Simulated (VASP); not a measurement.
# BaF2 (P1) in VASP: single point with PBE

Aim: the single point of BaF2 with PBE.

Program: VASP 6.6.1. These are calculated values, not measurements. Logs are shortened: lines on timing, memory, paths and dates and some standing lists are left out, and cuts for length are marked.

**1. The cell of the first run**

The typed cell holds 6 atoms: a = 7.676 Å, b = 4.459 Å, c = 4.425 Å, α = 59.89°, β = 73.30°, γ = 89.73°.

**2. Single point, PBE**

File INCAR:

```
SYSTEM = BaF2
  ALGO = Normal
  EDIFF = 1E-6
  ENCUT = 520
  GGA = PE
  ISIF = 2
  ISMEAR = -1
  LASPH = .True.
  LCHARG = .True.
  LELF = .True.
  LREAL = .False.
  LVHAR = .True.
  LWAVE = .False.
  NBANDS = 33
  NELM = 100
  PREC = Accurate
  SIGMA = 0.1
```

File KPOINTS:

```
k-points
0
Gamma
  2 4 4
  0 0 0
```

File POSCAR:

```
BaF2
1.0
   -3.1321080000      6.2566140000      3.1575960000
    3.1431740000      0.0029920000      3.1626770000
    3.1346410000      3.1238100000      0.0115260000
Ba F
2 4
Direct
    0.9933659825      0.0253384852      0.9877757207
    0.4952064725      0.5117699334      0.0156190791
    0.1236736821      0.3737510761      0.2303959734
    0.6314446581      0.8579751297      0.2062870182
    0.3626372388      0.1530910720      0.7238845277
    0.8473133653      0.6660900583      0.7142112979
```

Potentials or basis: VASP PAW PBE potentials, release 64 (Ba_sv, F).

Launch:

```
> cat potpaw_PBE.64/Ba_sv/POTCAR potpaw_PBE.64/F/POTCAR > POTCAR
> mpirun -np 1 vasp_std > vasp.out
```

OUTCAR:

```text
SYSTEM = BaF2
   EDIFF = 1E-6
   ENCUT = 520
   GGA = PE
   ISIF = 2
   ISMEAR = -1
   LASPH = .True.
   LREAL = .False.
   NELM = 100
   PREC = Accurate

 ion  position               nearest neighbor table
   1  0.993  0.025  0.988-   3 2.62   6 2.63   4 2.64   5 2.68   3 2.74   6 2.83   3 2.84   6 2.86
                             2 4.39   2 4.39   2 4.41   2 4.47   2 4.49   2 4.49
   2  0.495  0.512  0.016-   4 2.45   5 2.56   6 2.57   3 2.70   5 2.81   5 2.85   4 2.88   4 2.94
                             1 4.39   1 4.39   1 4.41   1 4.47   1 4.49   1 4.49
   3  0.124  0.374  0.230-   1 2.62   2 2.70   1 2.74   1 2.84
   4  0.631  0.858  0.206-   2 2.45   1 2.64   2 2.88   2 2.94
   5  0.363  0.153  0.724-   2 2.56   1 2.68   2 2.81   2 2.85
   6  0.847  0.666  0.714-   2 2.57   1 2.63   1 2.83   1 2.86

  LATTYP: Found a triclinic cell.
 ALAT       =     4.4254147787
 B/A-ratio  =     1.0021686345
 C/A-ratio  =     1.7354593889
 COS(alpha) =     0.0024472336
 COS(beta)  =     0.2889706497
 COS(gamma) =     0.4934982082

  Lattice vectors:

 A1 = (  -3.1346410000,  -3.1238100000,  -0.0115260000)
 A2 = (   0.0085330000,  -3.1208180000,   3.1511510000)
 A3 = (  -6.2667490000,   3.1328040000,   3.1460700000)

Analysis of symmetry for initial positions (statically):
=====================================================================
 Subroutine PRICEL returns:
 Original cell was already a primitive cell.

 Routine SETGRP: Setting up the symmetry group for a
 triclinic supercell.

 Subroutine GETGRP returns: Found  1 space group operations
 (whereof  1 operations were pure point group operations)
 out of a pool of  2 trial point group operations.

The static configuration has the point symmetry C_1 .

Analysis of symmetry for dynamics (positions and initial velocities):
=====================================================================
 Subroutine PRICEL returns:
 Original cell was already a primitive cell.

 Routine SETGRP: Setting up the symmetry group for a
 triclinic supercell.

 Subroutine GETGRP returns: Found  1 space group operations
 (whereof  1 operations were pure point group operations)
 out of a pool of  2 trial point group operations.

The dynamic configuration has the point symmetry C_1 .

 Subroutine INISYM returns: Found  1 space group operations
 (whereof  1 operations are pure point group operations),
 and found     1 'primitive' translations

----------------------------------------------------------------------------------------

                                     Primitive cell

  volume of cell :     123.7182

  direct lattice vectors                    reciprocal lattice vectors
    -3.132108000  6.256614000  3.157596000    -0.079855418  0.079839747  0.079287449
     3.143174000  0.002992000  3.162677000     0.079144517 -0.080295636  0.237607336
     3.134641000  3.123810000  0.011526000     0.159864948  0.160289444 -0.159030762

  length of vectors
     7.676309775  4.458932333  4.425414779     0.137977434  0.262999030  0.276659160

  position of ions in fractional coordinates (direct lattice)
     0.993365983  0.025338485  0.987775721
     0.495206473  0.511769933  0.015619079
     0.123673682  0.373751076  0.230395973
     0.631444658  0.857975130  0.206287018
     0.362637239  0.153091072  0.723884528
     0.847313365  0.666090058  0.714211298

  ion indices of the primitive-cell ions
   primitive index   ion index
                 1           1
                 2           2
                 3           3
                 4           4
                 5           5
                 6           6

----------------------------------------------------------------------------------------

 KPOINTS: k-points

Automatic generation of k-mesh.
 Grid dimensions read from file:
 generate k-points for:    2    4    4

 Generating k-lattice:

  Cartesian coordinates                     Fractional coordinates (reciprocal lattice)
    -0.039927709  0.039919873  0.039643725     0.500000000  0.000000000 -0.000000000
     0.019786129 -0.020073909  0.059401834     0.000000000  0.250000000 -0.000000000
     0.039966237  0.040072361 -0.039757691    -0.000000000  0.000000000  0.250000000

  Length of vectors
     0.068988717  0.065749758  0.069164790

  Shift w.r.t. Gamma in fractional coordinates (k-lattice)
     0.000000000  0.000000000  0.000000000

 Subroutine IBZKPT returns following result:
 ===========================================

 Found     20 irreducible k-points:

 Following reciprocal coordinates:
            Coordinates               Weight
  0.000000  0.000000  0.000000      1.000000
  0.500000 -0.000000 -0.000000      1.000000
 -0.000000  0.250000 -0.000000      2.000000
  0.500000  0.250000 -0.000000      2.000000
 -0.000000  0.500000 -0.000000      1.000000
  0.500000  0.500000 -0.000000      1.000000
[... 12 lines left out ...]
 -0.000000  0.500000  0.500000      1.000000
  0.500000  0.500000  0.500000      1.000000
   k-points           NKPTS =     20   k-points in BZ     NKDIM =     20   number of bands    NBANDS=     33
   number of dos      NEDOS =    301   number of ions     NIONS =      6
   total plane-waves  NPLWV =  77760
   dimension x,y,z NGX =    60 NGY =   36 NGZ =   36
   dimension x,y,z NGXF=   120 NGYF=   72 NGZF=   72
   ions per type =               2   4
   NGX,Y,Z   is equivalent  to a cutoff of  12.99, 13.42, 13.52 a.u.
   NGXF,Y,Z  is equivalent  to a cutoff of  25.99, 26.84, 27.05 a.u.
 SYSTEM =  BaF2
   PREC   = accura    normal or accurate (medium, high low for compatibility)
   ISTART =      0    job   : 0-new  1-cont  2-samecut
   ICHARG =      2    charge: 1-file 2-atom 10-const
   ISPIN  =      1    spin polarized calculation?
   LNONCOLLINEAR =      F non collinear calculations
   LSORBIT =      F    spin-orbit coupling
   LASPH  =      T    aspherical Exc in radial PAW
   ENCUT  =  520.0 eV  38.22 Ry    6.18 a.u.  14.27  8.29  8.23*2*pi/ulx,y,z
   NELM   =    100;   NELMIN=  2; NELMDL= -5     # of ELM steps
   EDIFF  = 0.1E-05   stopping-criterion for ELM
   LREAL  =      F    real-space projection
   EDIFFG = 0.1E-04   stopping-criterion for IOM
   NSW    =      0    number of steps for IOM
   IBRION =     -1    ionic relax: 0-MD 1-quasi-New 2-CG
   NFREE  =      0    steps in history (QN), initial steepest desc. (CG)
   ISIF   =      2    stress and relaxation
   ISYM   =      2    0-nonsym 1-usesym 2-fastsym
   POTIM  = 0.5000    time-step for ionic-motion
   TEBEG  =    0.0;   TEEND  =   0.0 temperature during run
   PSTRESS=    0.0 pullay stress
   NELECT =      48.0000    total number of electrons
   NUPDOWN=      -1.0000    fix difference up-down
   EMIN   =  10.00;   EMAX   =-10.00  energy-range for DOS
   EFERMI =   0.00;   METHOD = LEGACY
   ISMEAR =    -1;   SIGMA  =   0.10  broadening in eV -4-tet -1-fermi 0-gaus
   EFERMI_NEDOS =   21; number of points for ismear=-14 and -15
   IALGO  =     38    algorithm
   IMIX   =      4    mixing-type and parameters
     AMIX     =   0.40;   BMIX     =  1.00
     AMIX_MAG =   1.60;   BMIX_MAG =  1.00
  volume/ion in A,a.u.               =      20.62       139.15
  Fermi-wavevector in a.u.,A,eV,Ry     =   1.194018  2.256366 19.397527  1.425678
  Thomas-Fermi vector in A             =   2.330018
   LORBIT       =      0    0 simple, 1 ext, 2 COOP (PROOUT), +10 PAW based schemes
   GGA     = PE    functional components
[... 5 lines left out ...]
 non-spin polarized calculation
  energy-cutoff  :      520.00
  volume of cell :      123.72
 maximum number of plane-waves:      3351
 NGX is ok and might be reduce to    60
   NGX = 29   NGY = 17   NGZ = 17

 number of electron      47.9999999 magnetization

 Free energy of the ion-electron system (eV)
  ---------------------------------------------------
  ext. energy  EPLUGINS =         0.00000000
  ---------------------------------------------------
  free energy    TOTEN  =       -33.96945056 eV

  energy without entropy =      -33.96945056  energy(sigma->0) =      -33.96945056

 E-fermi :   0.3020     XC(G=0):  -8.5187

 val. band max:       -2.1643453792   @ k =   0.0000   0.0000   0.0000
 cond. band min:       4.3018287086   @ k =   0.0000   0.0000   0.0000
 fundamental gap:      6.4661740878
 Fermi energy:         0.3020345448

 k-point     1 :       0.0000    0.0000    0.0000
  band No.  band energies     occupation
      1     -25.4435      2.00000
      2     -25.1802      2.00000
      3     -21.3998      2.00000
      4     -21.1892      2.00000
      5     -21.1138      2.00000
      6     -21.0858      2.00000
[... 25 lines left out ...]
     32       8.4755      0.00000
     33       8.7067      0.00000

 k-point     2 :       0.5000   -0.0000   -0.0000
  band No.  band energies     occupation
      1     -25.4021      2.00000
      2     -25.2287      2.00000
      3     -21.2632      2.00000
      4     -21.2347      2.00000
      5     -21.1473      2.00000
      6     -21.1357      2.00000
[... 25 lines left out ...]
     32       8.4480      0.00000
     33       8.5751      0.00000

 k-point     3 :      -0.0000    0.2500   -0.0000
  band No.  band energies     occupation
      1     -25.3799      2.00000
      2     -25.1502      2.00000
      3     -21.3765      2.00000
      4     -21.2390      2.00000
      5     -21.1805      2.00000
      6     -21.1472      2.00000
[... 25 lines left out ...]
     32       7.9704      0.00000
     33       9.0305      0.00000

 k-point     4 :       0.5000    0.2500   -0.0000
  band No.  band energies     occupation
      1     -25.3622      2.00000
      2     -25.1705      2.00000
      3     -21.3524      2.00000
      4     -21.2225      2.00000
      5     -21.1934      2.00000
      6     -21.1717      2.00000
[... 529 lines left out ...]
     32       7.8382      0.00000
     33       9.1569      0.00000

 k-point    19 :      -0.0000    0.5000    0.5000
  band No.  band energies     occupation
      1     -25.2960      2.00000
      2     -25.1076      2.00000
      3     -21.3520      2.00000
      4     -21.3178      2.00000
      5     -21.2691      2.00000
      6     -21.2342      2.00000
[... 25 lines left out ...]
     32       8.1762      0.00000
     33       8.9660      0.00000

 k-point    20 :       0.5000    0.5000    0.5000
  band No.  band energies     occupation
      1     -25.2980      2.00000
      2     -25.1046      2.00000
      3     -21.3923      2.00000
      4     -21.3678      2.00000
      5     -21.2373      2.00000
      6     -21.1749      2.00000
[... 25 lines left out ...]
     32       8.7806      0.00000
     33       9.1852      0.00000

------------------------ aborting loop because EDIFF is reached ----------------------------------------

  FORCE on cell =-STRESS in cart. coord.  units (eV):
  Direction    XX          YY          ZZ          XY          YZ          ZX
  --------------------------------------------------------------------------------------
  -------------------------------------------------------------------------------------
  Total        1.2135163      1.1795639      1.0008270      0.7461548      1.1371987     -0.6450284
  in kB       15.7152983     15.2756084     12.9609259      9.6628664     14.7269692     -8.3532570
  external PRESSURE =      14.6506109 kB  Pullay stress =       0.0000000 kB

 VOLUME and BASIS-vectors are now :
 -----------------------------------------------------------------------------
  energy-cutoff  :      520.00
  volume of cell :      123.72
      direct lattice vectors                 reciprocal lattice vectors
    -3.132108000  6.256614000  3.157596000    -0.079855418  0.079839747  0.079287449
     3.143174000  0.002992000  3.162677000     0.079144517 -0.080295636  0.237607336
     3.134641000  3.123810000  0.011526000     0.159864948  0.160289444 -0.159030762

 POSITION                                       TOTAL-FORCE (eV/Angst)
 -----------------------------------------------------------------------------------
      0.06464      9.30081      3.22817        -0.234366     -0.222910     -0.076230
      0.10650      3.14864      3.18240        -0.579118     -0.826619     -0.352177
      1.50961      1.49461      1.57522         0.364736     -0.154603      0.135191
      1.36565      4.59767      4.70972         0.894276      0.244449      0.445072
      1.61449      4.53062      1.63758        -0.020078      0.356682     -0.233668
      1.67856      7.53437      4.79033        -0.425450      0.603000      0.081812
 -----------------------------------------------------------------------------------
    total drift:                                0.001035     -0.000360     -0.001112

  FREE ENERGIE OF THE ION-ELECTRON SYSTEM (eV)
  ---------------------------------------------------
  free  energy   TOTEN  =       -33.9694505639 eV

  energy  without entropy=      -33.9694505637  energy(sigma->0) =      -33.96945056
```

Run time: 76 s. Hardware: 1 thread of Intel Xeon Platinum 8488C (Sapphire Rapids), shared host; peak memory 0.28 GiB.

What came out:

```
Free energy            : -33.9695 eV
Pressure               : 1.5 GPa
Largest force          : 1.069 eV/Å
Band gap on the k mesh : 6.47 eV
```

Forces in eV/Å, atoms in the order of the input:
```
Ba  -0.234 -0.223 -0.076
Ba  -0.579 -0.827 -0.352
F    0.365 -0.155  0.135
F    0.894  0.244  0.445
F   -0.020  0.357 -0.234
F   -0.425  0.603  0.082
```

Stress tensor (GPa, compression positive):
```
 1.57  0.97 -0.84
 0.97  1.53  1.47
-0.84  1.47  1.30
```

Caveat: the k points lie up to 0.43 Å⁻¹ apart; spin-orbit coupling is left out, which moves the levels of the heavy elements; forces of over 1 eV/Å act on the atoms, so gaps and moduli don't describe the material at rest.
